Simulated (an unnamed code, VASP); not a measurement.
# Two plane-wave programs on InAs

```xyz
2
Lattice="4.3970 0.0000 0.0000 -2.1985 3.8079 0.0000 0.0000 0.0000 28.0000" Properties=species:S:1:pos:R:3 pbc="T T T"
In    0.0000    2.5386   14.2150
As    2.1985    1.2693   13.7850
```

Alike in both runs: task single point; functional PBE; dispersion D3(BJ); k mesh 9 × 9 × 1; occupations gaussian, width 0.01 eV; no spin polarisation.

|  | VASP | unnamed code |
| --- | --- | --- |
| version | VASP 6.6.1 | unnamed code |
| potentials or method | VASP PAW PBE potentials, release 64 (In_d, As), cutoff 400 eV | scalar-relativistic, plane waves, PAW |
| valence electrons in the cell | 18 | 28 |

```csv
,VASP,unnamed code,unnamed code less VASP
gap on the k mesh at the Fermi level (eV),0.10,0.11,+0.008
least direct gap on the mesh (eV),0.50,0.51,+0.007
rms of the force components (eV/Å),0.184,0.185,+0.0008
```

Atom by atom the forces differ by 0.001 eV/Å (rms over components). VASP's potentials hold 18 valence electrons a cell and the unnamed code's 28, so a difference there can come from the potentials and not from the codes.

How long it took:

|  | VASP | unnamed code |
| --- | --- | --- |
| wall time | not given | 11 s |
| run on | 1 core | 1 thread |
| processor | Intel Xeon 6975P-C (Granite Rapids) | Intel Xeon Platinum 8488C (Sapphire Rapids) |
| launch command | `mpirun -np 1 vasp_std > vasp.out` | `dft run input.yaml --threads 1 --pin off --max-ram 3072MiB --backend cpu --events-out ev --progress --plain --runs-dir out` |

Each run was timed once on a shared host, so it is rough. A time includes anything else that the run computed. The unnamed code was a development build.
